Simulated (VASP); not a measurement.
# La in VASP: single point with PBE

Aim: the single point of La with PBE.

Everything below comes from runs of VASP 6.6.1. Logs are shortened: lines on timing, memory, paths and dates and some standing lists are left out, and cuts for length are marked.

### Step 1. The cell of the first run

The cell holds a slab with vacuum, 3 atoms: a = 3.780 Å, b = 3.780 Å, c = 19.103 Å, α = 90.00°, β = 90.00°, γ = 120.00°.

### Step 2. Single point, PBE

Input file INCAR:

```
SYSTEM = La
PREC     = Accurate       ! precision mode
ENCUT    = 400            ! plane-wave cutoff, eV
EDIFF    = 1E-6           ! SCF threshold, eV
ISMEAR   = -1             ! smearing method
SIGMA    = 0.1            ! smearing width, eV
LREAL    = .FALSE.        ! projectors in reciprocal space
LASPH    = .TRUE.         ! aspherical terms in the spheres
NELM     = 200            ! most SCF steps
ALGO     = Normal         ! electronic algorithm
ISIF     = 2              ! what is computed and relaxed
LWAVE    = .FALSE.        ! write WAVECAR
LCHARG   = .TRUE.         ! write CHGCAR
LDIPOL   = .TRUE.       
IDIPOL   = 3            
DIPOL    = 0.5 0.5 0.500
GGA      = PE             ! functional
LELF     = .TRUE.         ! ELF
LVHAR    = .TRUE.       
LVACPOTAV= .TRUE.       
NBANDS   = 24             ! bands
GGA_COMPAT= .FALSE.      
LMAXMIX  = 6              ! l up to which the mixer works
NELMDL   = -8
```

Input file KPOINTS:

```
Automatic mesh
0
G
  12 12 1
  0 0 0
```

Input file POSCAR:

```
La
1.0
    3.7797227921      0.0000000000      0.0000000000
   -1.8898613960      3.2733359572      0.0000000000
    0.0000000000      0.0000000000     19.1031000000
La
3
Direct
    0.0000000000      0.0000000000      0.3437203293
    0.3333333333      0.6666666667      0.5000006328
    0.0000000000      0.0000000000      0.6562790379
```

Potentials or basis: VASP PAW PBE potentials, release 64 (La).

The run is started by

```console
$ cat potpaw_PBE.64/La/POTCAR > POTCAR
$ mpirun -np 1 vasp_std > vasp.out
```

OUTCAR:

```text
SYSTEM = La
   PREC = Accurate
   ENCUT = 400
   EDIFF = 1E-6
   ISMEAR = -1
   LREAL = .FALSE.
   LASPH = .TRUE.
   NELM = 200
   ISIF = 2
   GGA = PE
   NELMDL = -8

 ion  position               nearest neighbor table
   1  0.000  0.000  0.344-
   2  0.333  0.667  0.500-
   3  0.000  0.000  0.656-

  LATTYP: Found a hexagonal cell.
 ALAT       =     3.7797227921
 C/A-ratio  =     5.0541008034

  Lattice vectors:

 A1 = (   3.7797227921,   0.0000000000,   0.0000000000)
 A2 = (  -1.8898613960,   3.2733359572,   0.0000000000)
 A3 = (   0.0000000000,   0.0000000000,  19.1031000000)

Analysis of symmetry for initial positions (statically):
=====================================================================
 Subroutine PRICEL returns:
 Original cell was already a primitive cell.

 Routine SETGRP: Setting up the symmetry group for a
 hexagonal supercell.

 Subroutine GETGRP returns: Found 12 space group operations
 (whereof 12 operations were pure point group operations)
 out of a pool of 24 trial point group operations.

The static configuration has the point symmetry D_3h.

Analysis of symmetry for dynamics (positions and initial velocities):
=====================================================================
 Subroutine PRICEL returns:
 Original cell was already a primitive cell.

 Routine SETGRP: Setting up the symmetry group for a
 hexagonal supercell.

 Subroutine GETGRP returns: Found 12 space group operations
 (whereof 12 operations were pure point group operations)
 out of a pool of 24 trial point group operations.

The dynamic configuration has the point symmetry D_3h.

 Subroutine INISYM returns: Found 12 space group operations
 (whereof 12 operations are pure point group operations),
 and found     1 'primitive' translations

----------------------------------------------------------------------------------------

                                     Primitive cell

  volume of cell :     236.3493

  direct lattice vectors                    reciprocal lattice vectors
     3.779722792  0.000000000  0.000000000     0.264569667  0.152749368  0.000000000
    -1.889861396  3.273335957  0.000000000     0.000000000  0.305498737  0.000000000
     0.000000000  0.000000000 19.103100000     0.000000000  0.000000000  0.052347525

  length of vectors
     3.779722792  3.779722792 19.103100000     0.305498737  0.305498737  0.052347525

  position of ions in fractional coordinates (direct lattice)
     0.000000000  0.000000000  0.343720329
     0.333333333  0.666666667  0.500000633
     0.000000000  0.000000000  0.656279038

  ion indices of the primitive-cell ions
   primitive index   ion index
                 1           1
                 2           2
                 3           3

----------------------------------------------------------------------------------------

 KPOINTS: Automatic mesh

Automatic generation of k-mesh.
 Grid dimensions read from file:
 generate k-points for:   12   12    1

 Generating k-lattice:

  Cartesian coordinates                     Fractional coordinates (reciprocal lattice)
     0.022047472  0.012729114  0.000000000     0.083333333 -0.000000000  0.000000000
     0.000000000  0.025458228  0.000000000     0.000000000  0.083333333  0.000000000
     0.000000000  0.000000000  0.052347525     0.000000000  0.000000000  1.000000000

  Length of vectors
     0.025458228  0.025458228  0.052347525

  Shift w.r.t. Gamma in fractional coordinates (k-lattice)
     0.000000000  0.000000000  0.000000000

 Subroutine IBZKPT returns following result:
 ===========================================

 Found     19 irreducible k-points:

 Following reciprocal coordinates:
            Coordinates               Weight
  0.000000  0.000000  0.000000      1.000000
  0.083333  0.000000  0.000000      6.000000
  0.166667  0.000000  0.000000      6.000000
  0.250000  0.000000  0.000000      6.000000
  0.333333  0.000000  0.000000      6.000000
  0.416667  0.000000  0.000000      6.000000
[... 11 lines left out ...]
  0.333333  0.250000  0.000000     12.000000
  0.333333  0.333333  0.000000      2.000000
   k-points           NKPTS =     19   k-points in BZ     NKDIM =     19   number of bands    NBANDS=     24
   number of dos      NEDOS =    301   number of ions     NIONS =      3
   total plane-waves  NPLWV =  98784
   dimension x,y,z NGX =    28 NGY =   28 NGZ =  126
   dimension x,y,z NGXF=    56 NGYF=   56 NGZF=  252
   ions per type =               3
   NGX,Y,Z   is equivalent  to a cutoff of  12.32, 12.32, 10.97 a.u.
   NGXF,Y,Z  is equivalent  to a cutoff of  24.63, 24.63, 21.93 a.u.
 SYSTEM =  La
   PREC   = accura    normal or accurate (medium, high low for compatibility)
   ISTART =      0    job   : 0-new  1-cont  2-samecut
   ICHARG =      2    charge: 1-file 2-atom 10-const
   ISPIN  =      1    spin polarized calculation?
   LNONCOLLINEAR =      F non collinear calculations
   LSORBIT =      F    spin-orbit coupling
   LASPH  =      T    aspherical Exc in radial PAW
   ENCUT  =  400.0 eV  29.40 Ry    5.42 a.u.   6.16  6.16 31.15*2*pi/ulx,y,z
   NELM   =    200;   NELMIN=  2; NELMDL= -8     # of ELM steps
   EDIFF  = 0.1E-05   stopping-criterion for ELM
   LREAL  =      F    real-space projection
   EDIFFG = 0.1E-04   stopping-criterion for IOM
   NSW    =      0    number of steps for IOM
   IBRION =     -1    ionic relax: 0-MD 1-quasi-New 2-CG
   NFREE  =      0    steps in history (QN), initial steepest desc. (CG)
   ISIF   =      2    stress and relaxation
   ISYM   =      2    0-nonsym 1-usesym 2-fastsym
   POTIM  = 0.5000    time-step for ionic-motion
   TEBEG  =    0.0;   TEEND  =   0.0 temperature during run
   PSTRESS=    0.0 pullay stress
   NELECT =      33.0000    total number of electrons
   NUPDOWN=      -1.0000    fix difference up-down
   EMIN   =  10.00;   EMAX   =-10.00  energy-range for DOS
   EFERMI =   0.00;   METHOD = LEGACY
   ISMEAR =    -1;   SIGMA  =   0.10  broadening in eV -4-tet -1-fermi 0-gaus
   EFERMI_NEDOS =   21; number of points for ismear=-14 and -15
   IALGO  =     38    algorithm
   IMIX   =      4    mixing-type and parameters
     AMIX     =   0.40;   BMIX     =  1.00
     AMIX_MAG =   1.60;   BMIX_MAG =  1.00
  volume/ion in A,a.u.               =      78.78       531.65
  Fermi-wavevector in a.u.,A,eV,Ry     =   0.849300  1.604945  9.814035  0.721311
  Thomas-Fermi vector in A             =   1.965100
   LORBIT       =      0    0 simple, 1 ext, 2 COOP (PROOUT), +10 PAW based schemes
   GGA     = PE    functional components
   LHFCALC =     F    Hartree Fock is set to
   AEXX    =    0.0000 exact exchange contribution
   IVDW    =     0    specifies the selected vdW correction
   LEPSILON=     F    determine dielectric tensor
   LRPA    =     F    only Hartree local field effects (RPA)
 non-spin polarized calculation
  energy-cutoff  :      400.00
  volume of cell :      236.35
 maximum number of plane-waves:      4316
 NGX is ok and might be reduce to    28

 dipolmoment           0.000000      0.000000     -0.000000 electrons x Angstroem

 number of electron      33.0000000 magnetization

 dipolmoment           0.000000      0.000000      0.000001 electrons x Angstroem

 Free energy of the ion-electron system (eV)
  ---------------------------------------------------
  ext. energy  EPLUGINS =         0.00000000
  ---------------------------------------------------
  free energy    TOTEN  =       -13.52333004 eV

  energy without entropy =      -13.28484427  energy(sigma->0) =      -13.40408716

 E-fermi :   2.2036     XC(G=0):  -5.4606

 val. band max:        2.2017350953   @ k =   0.3333   0.1667   0.0000
 cond. band min:       2.2200543609   @ k =   0.1667   0.0000   0.0000
 fundamental gap:      0.0183192656
 Fermi energy:         2.2036338046

 k-point     1 :       0.0000    0.0000    0.0000
  band No.  band energies     occupation
      1     -30.9180      2.00000
      2     -30.9068      2.00000
      3     -30.4010      2.00000
      4     -15.0388      2.00000
      5     -14.7316      2.00000
      6     -14.0998      2.00000
[... 16 lines left out ...]
     23       3.5376      0.00000
     24       3.5414      0.00000

 k-point     2 :       0.0833    0.0000    0.0000
  band No.  band energies     occupation
      1     -30.9098      2.00000
      2     -30.8992      2.00000
      3     -30.3939      2.00000
      4     -15.0182      2.00000
      5     -14.7277      2.00000
      6     -14.1754      2.00000
[... 16 lines left out ...]
     23       3.5584      0.00000
     24       3.5681      0.00000

 k-point     3 :       0.1667    0.0000    0.0000
  band No.  band energies     occupation
      1     -30.8873      2.00000
      2     -30.8783      2.00000
      3     -30.3745      2.00000
      4     -14.9621      2.00000
      5     -14.7223      2.00000
      6     -14.3750      2.00000
[... 16 lines left out ...]
     23       3.6064      0.00000
     24       3.6711      0.00000

 k-point     4 :       0.2500    0.0000    0.0000
  band No.  band energies     occupation
      1     -30.8562      2.00000
      2     -30.8497      2.00000
      3     -30.3478      2.00000
      4     -14.8954      2.00000
      5     -14.7374      2.00000
      6     -14.6033      2.00000
[... 16 lines left out ...]
     23       3.6172      0.00000
     24       3.6626      0.00000

 k-point     5 :       0.3333    0.0000    0.0000
  band No.  band energies     occupation
      1     -30.8247      2.00000
      2     -30.8207      2.00000
      3     -30.3208      2.00000
      4     -14.9388      2.00000
      5     -14.8581      2.00000
      6     -14.7596      2.00000
[... 316 lines left out ...]
 k-point    17 :       0.2500    0.2500    0.0000
  band No.  band energies     occupation
      1     -30.7932      2.00000
      2     -30.7914      2.00000
      3     -30.2937      2.00000
      4     -14.9579      2.00000
      5     -14.8907      2.00000
      6     -14.7989      2.00000
[... 16 lines left out ...]
     23       3.5554      0.00000
     24       3.7069      0.00000

 k-point    18 :       0.3333    0.2500    0.0000
  band No.  band energies     occupation
      1     -30.7816      2.00000
      2     -30.7805      2.00000
      3     -30.2837      2.00000
      4     -14.9599      2.00000
      5     -14.9104      2.00000
      6     -14.7921      2.00000
[... 16 lines left out ...]
     23       3.6703      0.00000
     24       3.6987      0.00000

 k-point    19 :       0.3333    0.3333    0.0000
  band No.  band energies     occupation
      1     -30.7775      2.00000
      2     -30.7764      2.00000
      3     -30.2800      2.00000
      4     -14.8832      2.00000
      5     -14.8232      2.00000
      6     -14.7763      2.00000
[... 16 lines left out ...]
     23       3.6172      0.00000
     24       3.6238      0.00000

------------------------ aborting loop because EDIFF is reached ----------------------------------------

  FORCE on cell =-STRESS in cart. coord.  units (eV):
  Direction    XX          YY          ZZ          XY          YZ          ZX
  --------------------------------------------------------------------------------------
  -------------------------------------------------------------------------------------
  Total       -0.9862024     -0.9862024      0.0181173     -0.0000000      0.0000000     -0.0000000
  in kB       -6.6853206     -6.6853206      0.1228145     -0.0000000      0.0000000     -0.0000000
  external PRESSURE =      -4.4159423 kB  Pullay stress =       0.0000000 kB

 VOLUME and BASIS-vectors are now :
 -----------------------------------------------------------------------------
  energy-cutoff  :      400.00
  volume of cell :      236.35
      direct lattice vectors                 reciprocal lattice vectors
     3.779722792  0.000000000  0.000000000     0.264569667  0.152749368  0.000000000
    -1.889861396  3.273335957  0.000000000     0.000000000  0.305498737  0.000000000
     0.000000000  0.000000000 19.103100000     0.000000000  0.000000000  0.052347525

 POSITION                                       TOTAL-FORCE (eV/Angst)
 -----------------------------------------------------------------------------------
      0.00000      0.00000      6.56612        -0.000000     -0.000000     -0.008889
     -0.00000      2.18222      9.55156         0.000000      0.000000      0.000000
      0.00000      0.00000     12.53696        -0.000000     -0.000000      0.008889
 -----------------------------------------------------------------------------------
    total drift:                                0.000000     -0.000000     -0.000236

  FREE ENERGIE OF THE ION-ELECTRON SYSTEM (eV)
  ---------------------------------------------------
  free  energy   TOTEN  =       -13.5233300439 eV

  energy  without entropy=      -13.2848442661  energy(sigma->0) =      -13.40408716

 vacuum level on the upper side and lower side of the slab         5.339         5.339
```

Wall time 5.1 min (1 thread of Intel Xeon (Emerald Rapids), shared host); peak memory 0.32 GiB.

Results:

* Free energy: -13.5233 eV
* Largest force: 0.009 eV/Å
* Band gap on the k mesh: zero (an odd number of electrons rules out a gap without spin polarisation)

Forces on the atoms (eV/Å):
```
La   0.000  0.000 -0.009
La   0.000  0.000  0.000
La   0.000  0.000  0.009
```

Caveat: spin-orbit coupling is left out, which moves the levels of the heavy elements.
